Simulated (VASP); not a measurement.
# InGaSe (P3m1) in VASP: further runs

Runs on InGaSe. Level: PBE. Tasks: relaxation of cell and atoms, relaxation of shape and atoms at fixed volume.

Everything below comes from runs of VASP 6.6.1. Logs are shortened: lines on timing, memory, paths and dates and some standing lists are left out, and cuts for length are marked.

## (1) The cell of the first run

It takes space group P3m1 (No. 156, trigonal). Conventional cell: a = 4.146 Å, b = 4.146 Å, c = 5.176 Å, α = 90.00°, β = 90.00°, γ = 120.00°. In (site symmetry 3m) has 6 Se at 3.02 to 4.11 Å and 6 Ga at 3.08 to 4.03 Å and 6 In at 4.15 Å within 4.2 Å. Ga (site symmetry 3m) has 3 Se at 2.78 Å and 3 In at 3.08 Å within 3.7 Å. Se (site symmetry 3m) has 3 Ga at 2.78 Å and 3 In at 3.02 Å within 3.7 Å.

## (2) Relaxation of cell and atoms, PBE

The input, INCAR:

```
SYSTEM = InGaSe
  PREC = Accurate
  ENCUT = 500
  EDIFF = 1E-7
  ISMEAR = 0
  SIGMA = 0.1
  LREAL = .False.
  LASPH = .True.
  NELM = 120
  ALGO = Normal
  ISIF = 3
  LWAVE = .False.
  LCHARG = .False.
  GGA = PE
  IBRION = 2
  NSW = 100
  EDIFFG = -0.01
  GGA_COMPAT = .False.
  NELMIN = 4
```

The input, KPOINTS:

```
regular mesh
0
Gamma
  12 12 8
  0 0 0
```

The input, POSCAR:

```
InGaSe
1.0
    4.1459957891      0.0000000000      0.0000000000
   -2.0729978946      3.5905376774      0.0000000000
    0.0000000000      0.0000000000      5.1761401576
In Ga Se
1 1 1
Direct
    0.0000000000      0.0000000000      0.3398008816
    0.6666666667      0.3333333333      0.9661977176
    0.3333333333      0.6666666667      0.6940014008
```

Potentials or basis: VASP PAW PBE potentials, release 64 (In_d, Ga_d, Se).

Started as:

```console
> cat potpaw_PBE.64/In_d/POTCAR potpaw_PBE.64/Ga_d/POTCAR potpaw_PBE.64/Se/POTCAR > POTCAR
> mpirun -np 1 vasp_std > vasp.out
```

OUTCAR:

```text
SYSTEM = InGaSe
   PREC = Accurate
   ENCUT = 500
   EDIFF = 1E-7
   ISMEAR = 0
   LREAL = .False.
   LASPH = .True.
   NELM = 120
   ISIF = 3
   GGA = PE
   IBRION = 2
   NSW = 100
   EDIFFG = -0.01
   NELMIN = 4

 ion  position               nearest neighbor table
   1  0.000  0.000  0.340-   3 3.02   3 3.02   3 3.02   2 3.08   2 3.08   2 3.08
   2  0.667  0.333  0.966-   3 2.78   3 2.78   3 2.78   1 3.08   1 3.08   1 3.08
   3  0.333  0.667  0.694-   2 2.78   2 2.78   2 2.78   1 3.02   1 3.02   1 3.02

  LATTYP: Found a hexagonal cell.
 ALAT       =     4.1459957891
 C/A-ratio  =     1.2484672973

  Lattice vectors:

 A1 = (   4.1459957891,   0.0000000000,   0.0000000000)
 A2 = (  -2.0729978946,   3.5905376774,   0.0000000000)
 A3 = (   0.0000000000,   0.0000000000,   5.1761401576)

Analysis of symmetry for initial positions (statically):
=====================================================================
 Subroutine PRICEL returns:
 Original cell was already a primitive cell.

 Routine SETGRP: Setting up the symmetry group for a
 hexagonal supercell.

 Subroutine GETGRP returns: Found  6 space group operations
 (whereof  6 operations were pure point group operations)
 out of a pool of 24 trial point group operations.

The static configuration has the point symmetry C_3v.

Analysis of symmetry for dynamics (positions and initial velocities):
=====================================================================
 Subroutine PRICEL returns:
 Original cell was already a primitive cell.

 Routine SETGRP: Setting up the symmetry group for a
 hexagonal supercell.

 Subroutine GETGRP returns: Found  6 space group operations
 (whereof  6 operations were pure point group operations)
 out of a pool of 24 trial point group operations.

The dynamic configuration has the point symmetry C_3v.

 Subroutine INISYM returns: Found  6 space group operations
 (whereof  6 operations are pure point group operations),
 and found     1 'primitive' translations

----------------------------------------------------------------------------------------

                                     Primitive cell

  volume of cell :      77.0539

  direct lattice vectors                    reciprocal lattice vectors
[... 100 lines left out ...]
   NELECT =      32.0000    total number of electrons
   NUPDOWN=      -1.0000    fix difference up-down
   EMIN   =  10.00;   EMAX   =-10.00  energy-range for DOS
   EFERMI =   0.00;   METHOD = LEGACY
   ISMEAR =     0;   SIGMA  =   0.10  broadening in eV -4-tet -1-fermi 0-gaus
   EFERMI_NEDOS =   21; number of points for ismear=-14 and -15
   IALGO  =     38    algorithm
   IMIX   =      4    mixing-type and parameters
     AMIX     =   0.40;   BMIX     =  1.00
     AMIX_MAG =   1.60;   BMIX_MAG =  1.00
  volume/ion in A,a.u.               =      25.68       173.33
  Fermi-wavevector in a.u.,A,eV,Ry     =   1.221406  2.308123 20.297613  1.491833
  Thomas-Fermi vector in A             =   2.356589
   LORBIT       =      0    0 simple, 1 ext, 2 COOP (PROOUT), +10 PAW based schemes
   GGA     = PE    functional components
   LHFCALC =     F    Hartree Fock is set to
   AEXX    =    0.0000 exact exchange contribution
   IVDW    =     0    specifies the selected vdW correction
   LEPSILON=     F    determine dielectric tensor
   LRPA    =     F    only Hartree local field effects (RPA)
 conjugate gradient relaxation of ions
 non-spin polarized calculation
 Gauss-broadening in eV      SIGMA  =   0.10
  energy-cutoff  :      500.00
  volume of cell :       77.05
 maximum number of plane-waves:      1978
   NGX = 15   NGY = 15   NGZ = 19

--------------------------------------- Ionic step        1  -------------------------------------------

 number of electron      32.0000011 magnetization

 Free energy of the ion-electron system (eV)
  ---------------------------------------------------
  ext. energy  EPLUGINS =         0.00000000
  ---------------------------------------------------
  free energy    TOTEN  =        -9.79594174 eV

  energy without entropy =       -9.79220139  energy(sigma->0) =       -9.79407157

------------------------ aborting loop because EDIFF is reached ----------------------------------------

  FORCE on cell =-STRESS in cart. coord.  units (eV):
  Direction    XX          YY          ZZ          XY          YZ          ZX
  --------------------------------------------------------------------------------------
  -------------------------------------------------------------------------------------
  Total       -0.0305439     -0.0305439      0.2337057      0.0000000      0.0000000     -0.0000000
  in kB       -0.6350983     -0.6350983      4.8594330      0.0000000      0.0000000     -0.0000000
  external PRESSURE =       1.1964121 kB  Pullay stress =       0.0000000 kB
[... 92 lines left out ...]
  FREE ENERGIE OF THE ION-ELECTRON SYSTEM (eV)
  ---------------------------------------------------
  free  energy   TOTEN  =        -9.7978909326 eV

  energy  without entropy=       -9.7939660586  energy(sigma->0) =       -9.79592850

 E-fermi :   5.0125     XC(G=0):  -9.6133

 val. band max:        4.9827209759   @ k =   0.3333   0.2500   0.0000
 cond. band min:       5.0238991810   @ k =  -0.2500  -0.4167   0.1250
 fundamental gap:      0.0411782051
 Fermi energy:         5.0124774302

 k-point     1 :       0.0000    0.0000    0.0000
  band No.  band energies     occupation
      1     -10.0778      2.00000
      2     -10.0778      2.00000
      3     -10.0390      2.00000
      4     -10.0336      2.00000
      5     -10.0336      2.00000
      6      -9.6797      2.00000
[... 541 lines left out ...]
     19       7.6650      0.00000
     20       9.8650      0.00000

 [... further k-points ...]

[... ionic steps 4 to 13 ...]

--------------------------------------- Ionic step       14  -------------------------------------------

 number of electron      31.9999997 magnetization

------------------------ aborting loop because EDIFF is reached ----------------------------------------
[... 69 lines left out ...]
--------------------------------------- Ionic step       16  -------------------------------------------

 number of electron      31.9999994 magnetization

 Free energy of the ion-electron system (eV)
  ---------------------------------------------------
  ext. energy  EPLUGINS =         0.00000000
  ---------------------------------------------------
  free energy    TOTEN  =        -9.80096742 eV

  energy without entropy =       -9.79597022  energy(sigma->0) =       -9.79846882

 E-fermi :   5.1112     XC(G=0):  -9.6706

 val. band max:        5.1100507861   @ k =  -0.0833   0.2500   0.1250
 cond. band min:       5.1199538605   @ k =   0.0000   0.3333   0.1250
 fundamental gap:      0.0099030745
 Fermi energy:         5.1111979660

 k-point     1 :       0.0000    0.0000    0.0000
  band No.  band energies     occupation
      1      -9.9886      2.00000
      2      -9.9886      2.00000
      3      -9.9478      2.00000
      4      -9.9424      2.00000
      5      -9.9424      2.00000
      6      -9.5823      2.00000
[... 573 lines left out ...]
  FREE ENERGIE OF THE ION-ELECTRON SYSTEM (eV)
  ---------------------------------------------------
  free  energy   TOTEN  =        -9.8009674246 eV

  energy  without entropy=       -9.7959702167  energy(sigma->0) =       -9.79846882

 reached required accuracy - stopping structural energy minimisation
```

OSZICAR:

```text
N       E                     dE             d eps       ncg     rms          rms(c)
DAV:   1     0.230236313196E+03    0.23024E+03   -0.15510E+04  5252   0.216E+03
[... 139 lines left out ...]
       N       E                     dE             d eps       ncg     rms          rms(c)
DAV:   1    -0.980120763512E+01   -0.28719E-03   -0.17705E-02  5608   0.103E+00    0.114E-01
DAV:   2    -0.980107332422E+01    0.13431E-03   -0.80242E-04  8076   0.410E-01    0.680E-02
DAV:   3    -0.980096987615E+01    0.10345E-03   -0.73353E-05  8784   0.183E-01    0.177E-02
DAV:   4    -0.980096702675E+01    0.28494E-05   -0.30996E-05  7896   0.575E-02    0.102E-02
DAV:   5    -0.980096747259E+01   -0.44584E-06   -0.32497E-06  6236   0.259E-02    0.200E-03
DAV:   6    -0.980096742455E+01    0.48040E-07   -0.29071E-07  4604   0.116E-02
  16 F= -.98009674E+01 E0= -.97984688E+01  d E =-.682422E-04
```

CONTCAR:

```text
InGaSe
   1.00000000000000
     4.0579562565193354    0.0000000000012066   -0.0000000000000001
    -2.0289781283075601    3.5142932056436971    0.0000000000000002
    -0.0000000000000000    0.0000000000000003    5.3528138187973529
  In              Ga              Se
     1     1     1
Direct
     1.0000000000000000    0.0000000000000000    0.3396201794123881
     0.6666666667000030    0.3333333332999970    0.9672799503298996
     0.3333333332999970    0.6666666667000030    0.6930998702577050

  0.00000000E+00  0.00000000E+00  0.00000000E+00
  0.00000000E+00  0.00000000E+00  0.00000000E+00
  0.00000000E+00  0.00000000E+00  0.00000000E+00
```

Wall time 22 min (1 thread of Oxide Virtual Turin-like, shared host); peak memory 0.33 GiB.

Results:

| Item | Value |
| --- | --- |
| Free energy | -9.8010 eV |
| Relaxed volume | 25.45 Å³/atom |
| Relaxed cell | a = 4.058 Å, b = 4.058 Å, c = 5.353 Å, α = 90.00°, β = 90.00°, γ = 120.00° |
| Space group after relaxing (to 0.1 Å) | P3m1 (No. 156) |
| Energy gained by relaxing | 1.7 meV/atom |
| Ionic steps | 16 |
| Pressure after relaxing | 0.0 GPa |
| Largest force after relaxing | 0.005 eV/Å |
| Band gap on the k mesh | zero (bands 16 and 17 overlap by 1.59 eV) |

Forces on the atoms (eV/Å):
```
In   0.000  0.000  0.005
Ga   0.000  0.000  0.000
Se   0.000  0.000 -0.005
```

Step by step:
| step | energy change (eV) | largest force (eV/Å) | pressure (GPa) | volume (Å³) |
| --- | --- | --- | --- | --- |
| 1 | 0.0000 | 0.0527 | 0.12 | 77.05 |
| 2 | -0.0010 | 0.0416 | -0.01 | 77.27 |
| 3 | -0.0019 | 0.0455 | -0.31 | 77.80 |
| 4 | -0.0026 | 0.0357 | -0.26 | 77.65 |
| 5 | -0.0039 | 0.0179 | -0.13 | 77.21 |
| 6 | -0.0036 | 0.0705 | 0.11 | 76.30 |
| 7 | -0.0042 | 0.0330 | -0.03 | 76.84 |
| 8 | -0.0044 | 0.0290 | -0.02 | 76.78 |
| 9 | -0.0046 | 0.0202 | 0.02 | 76.59 |
| 10 | -0.0048 | 0.0197 | 0.10 | 76.23 |
| 11 | -0.0049 | 0.0120 | 0.04 | 76.29 |
| 12 | -0.0050 | 0.0118 | 0.00 | 76.34 |
| 13 | -0.0050 | 0.0124 | -0.01 | 76.35 |
| 14 | -0.0050 | 0.0125 | -0.01 | 76.36 |
| 15 | -0.0050 | 0.0107 | -0.02 | 76.35 |
| 16 | -0.0050 | 0.0054 | -0.02 | 76.34 |

Final structure:
```
In Ga Se
1.0
     4.05796    0.00000    0.00000
    -2.02898    3.51429    0.00000
     0.00000    0.00000    5.35281
In Ga Se
1 1 1
Direct
  0.00000 0.00000 0.33962
  0.66667 0.33333 0.96728
  0.33333 0.66667 0.69310
```

Levels at points of the mesh, in eV from the Fermi level:
```
           k point  band 13  band 14  band 15  band 16  band 17  band 18  band 19  band 20
(0.00, 0.00, 0.00)    -5.58    -2.01    -2.01     0.71     2.23     2.45     2.45     6.15
(0.50, 0.00, 0.00)    -3.86    -3.49    -3.11    -2.26    -0.74     3.00     3.27     4.14
(0.00, 0.00, 0.50)    -2.30    -1.99    -1.99    -1.43     3.41     3.41     3.81     4.26
(0.50, 0.00, 0.50)    -5.30    -4.88    -2.81    -0.46     0.24     1.29     3.61     5.00
```

Caveat: spin-orbit coupling is left out, which moves the levels of the heavy elements.

## (3) Relaxation of shape and atoms at fixed volume, PBE (26.21 Å³/atom)

This run uses another cell than the first one, of 26.21 Å³/atom.

The input, INCAR:

```
  PREC = Accurate
  ENCUT = 500
  EDIFF = 1E-7
  ISMEAR = 0
  SIGMA = 0.1
  LREAL = False
  LASPH = True
  NELM = 120
  ALGO = Normal
  ISIF = 4
  LWAVE = False
  LCHARG = False
  GGA = PE
  IBRION = 2
  NSW = 50
  EDIFFG = -0.01
  GGA_COMPAT = False
  NELMIN = 4
```

The input, KPOINTS:

```
regular mesh
0
Gamma
  12 12 8
```

The input, POSCAR:

```
InGaSe
1.0
    4.0977268066      0.0000000000      0.0000000000
   -2.0488634033      3.5487355123      0.0000000000
    0.0000000000      0.0000000000      5.4066204211
In Ga Se
1 1 1
Direct
    0.3333333333      0.6666666667      0.3399609135
    0.0000000000      0.0000000000      0.9672635137
    0.6666666667      0.3333333333      0.6927755728
```

Potentials or basis: VASP PAW PBE potentials, release 64 (In_d, Ga_d, Se).

Started as:

```console
> cat potpaw_PBE.64/In_d/POTCAR potpaw_PBE.64/Ga_d/POTCAR potpaw_PBE.64/Se/POTCAR > POTCAR
> mpirun -np 1 vasp_std > vasp.out
```

OUTCAR:

```text
PREC = Accurate
   ENCUT = 500
   EDIFF = 1E-7
   ISMEAR = 0
   LREAL = False
   LASPH = True
   NELM = 120
   ISIF = 4
   GGA = PE
   IBRION = 2
   NSW = 50
   EDIFFG = -0.01
   NELMIN = 4

 ion  position               nearest neighbor table
   1  0.333  0.667  0.340-   3 3.04   3 3.04   3 3.04   2 3.11   2 3.11   2 3.11
   2  0.000  0.000  0.967-   3 2.79   3 2.79   3 2.79   1 3.11   1 3.11   1 3.11
   3  0.667  0.333  0.693-   2 2.79   2 2.79   2 2.79   1 3.04   1 3.04   1 3.04

  LATTYP: Found a hexagonal cell.
 ALAT       =     4.0977268066
 C/A-ratio  =     1.3194194431

  Lattice vectors:

 A1 = (   4.0977268066,   0.0000000000,   0.0000000000)
 A2 = (  -2.0488634033,   3.5487355123,   0.0000000000)
 A3 = (   0.0000000000,   0.0000000000,   5.4066204211)

Analysis of symmetry for initial positions (statically):
=====================================================================
 Subroutine PRICEL returns:
 Original cell was already a primitive cell.

 Routine SETGRP: Setting up the symmetry group for a
 hexagonal supercell.

 Subroutine GETGRP returns: Found  6 space group operations
[... 175 lines left out ...]
  --------------------------------------------------------------------------------------
  -------------------------------------------------------------------------------------
  Total       -0.3895727     -0.3895727     -0.5459932      0.0000000      0.0000000      0.0000000
  in kB       -7.9388324     -7.9388324    -11.1264159      0.0000000      0.0000000      0.0000000
  external PRESSURE =      -9.0013602 kB  Pullay stress =       0.0000000 kB
[... 172 lines left out ...]
--------------------------------------- Ionic step        6  -------------------------------------------

 number of electron      32.0000016 magnetization

 Free energy of the ion-electron system (eV)
  ---------------------------------------------------
  ext. energy  EPLUGINS =         0.00000000
  ---------------------------------------------------
  free energy    TOTEN  =        -9.79746780 eV

  energy without entropy =       -9.79320712  energy(sigma->0) =       -9.79533746

 E-fermi :   4.8421     XC(G=0):  -9.5267

 val. band max:        4.8375187631   @ k =   0.0833   0.0000   0.2500
 cond. band min:       4.8425169504   @ k =   0.0833   0.0833   0.2500
 fundamental gap:      0.0049981874
 Fermi energy:         4.8420941346

 k-point     1 :       0.0000    0.0000    0.0000
  band No.  band energies     occupation
      1     -10.2154      2.00000
      2     -10.2154      2.00000
      3     -10.1799      2.00000
      4     -10.1756      2.00000
      5     -10.1756      2.00000
      6      -9.8342      2.00000
[... 541 lines left out ...]
     19       7.5049      0.00000
     20       9.6024      0.00000

 [... further k-points ...]

------------------------ aborting loop because EDIFF is reached ----------------------------------------

  FORCE on cell =-STRESS in cart. coord.  units (eV):
  Direction    XX          YY          ZZ          XY          YZ          ZX
  --------------------------------------------------------------------------------------
  -------------------------------------------------------------------------------------
  Total       -0.2492623     -0.2492623     -0.2771382      0.0000000      0.0000000      0.0000000
  in kB       -5.0795435     -5.0795435     -5.6476072      0.0000000      0.0000000      0.0000000
  external PRESSURE =      -5.2688981 kB  Pullay stress =       0.0000000 kB
[... 18 lines left out ...]
  FREE ENERGIE OF THE ION-ELECTRON SYSTEM (eV)
  ---------------------------------------------------
  free  energy   TOTEN  =        -9.7974678003 eV

  energy  without entropy=       -9.7932071169  energy(sigma->0) =       -9.79533746

 reached required accuracy - stopping structural energy minimisation
```

CONTCAR:

```text
InGaSe
   1.00000000000000
     4.1210915918984901    0.0000000000000000    0.0000000000000000
    -2.0605457959492450    3.5689700099208630    0.0000000000000000
     0.0000000000000000    0.0000000000000000    5.3454878691362762
  In              Ga              Se
     1     1     1
Direct
     0.3333333332999970    0.6666666667000030    0.3437081318258242
     0.0000000000000000    0.0000000000000000    0.9639292967019215
     0.6666666667000030    0.3333333332999970    0.6923625714722542

  0.00000000E+00  0.00000000E+00  0.00000000E+00
  0.00000000E+00  0.00000000E+00  0.00000000E+00
  0.00000000E+00  0.00000000E+00  0.00000000E+00
```

Wall time 11 min (1 thread of Oxide Virtual Turin-like, shared host); peak memory 0.32 GiB.

Results:

```
Free energy                  : -9.7975 eV
Energy gained by relaxing    : 0.9 meV/atom
Ionic steps                  : 6
Pressure after relaxing      : -0.5 GPa
Largest force after relaxing : 0.007 eV/Å
Band gap on the k mesh       : zero (bands 16 and 17 overlap by 1.29 eV)
```

Forces in eV/Å, atoms in the order of the input:
```
In   0.000  0.000  0.000
Ga   0.000  0.000  0.007
Se   0.000  0.000 -0.007
```

The path:
```tsv
step	energy change (eV)	largest force (eV/Å)	pressure (GPa)	volume (Å³)
1	0.0000	0.1068	-0.90	78.62
2	-0.0011	0.0771	-0.83	78.62
3	-0.0025	0.0162	-0.56	78.62
4	-0.0026	0.0175	-0.54	78.62
5	-0.0026	0.0148	-0.54	78.62
6	-0.0028	0.0069	-0.53	78.62
```

Final structure:
```yaml
crystal:
  lattice:
    - [4.12109, 0.00000, 0.00000]
    - [-2.06055, 3.56897, 0.00000]
    - [0.00000, 0.00000, 5.34549]
  atoms:
    - { symbol: In, position: [0.33333, 0.66667, 0.34371] }
    - { symbol: Ga, position: [0.00000, 0.00000, 0.96393] }
    - { symbol: Se, position: [0.66667, 0.33333, 0.69236] }
```

Caveat: spin-orbit coupling is left out, which moves the levels of the heavy elements.
